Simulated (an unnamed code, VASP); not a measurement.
# One calculation of Mg3BiSb, two programs

```
Mg Sb Bi
1.0
     5.02792    0.00000    0.00000
     0.00000    5.02792    0.00000
     0.00000    0.00000    5.09093
Mg Sb Bi
3 1 1
Direct
  0.50000 0.50000 0.97500
  0.00000 0.50000 0.48500
  0.50000 0.00000 0.48500
  0.50000 0.50000 0.51500
  0.00000 0.00000 0.00000
```

Alike in both runs: task single point; functional PBE; k mesh 4 × 4 × 4; occupations gaussian, width 0.1 eV; no spin polarisation.

|  | VASP | unnamed code |
| --- | --- | --- |
| version | VASP 6.6.1 | unnamed code |
| potentials or method | VASP PAW PBE potentials, release 64 (Mg, Sb, Bi_d) | scalar-relativistic, plane waves, PAW |
| plane-wave cutoff (eV) | 520 | 420 |
| valence electrons in the cell | 26 | 60 |

```csv
,VASP,unnamed code,unnamed code less VASP
gap on the k mesh at the Fermi level (eV),none,none,-
pressure (GPa),8.8,8.7,-0.08
"traceless stress, the component that is largest in VASP (GPa)",1.10,1.11,+0.011
rms of the force components (eV/Å),1.157,1.152,-0.0053
```

Atom by atom the forces differ by 0.006 eV/Å (rms over components). A gap of «none» marks a metal or a gap that the smearing closes. VASP's potentials hold 26 valence electrons a cell and the unnamed code's 60, so a difference there can come from the potentials and not from the codes.

Neither program's run includes spin-orbit coupling.

How long it took:

- unnamed code: 5.7 s of wall time on 1 thread of an Arm Neoverse V2, started by `dft run input.yaml --threads 1 --pin off --max-ram 2560MiB --backend cpu --events-out ev --progress --plain --runs-dir out`.

Each run was timed once on a shared host, so it is rough. A run may also have computed things that aren't shown. The unnamed code was a development build. These times show the scale of the cost.
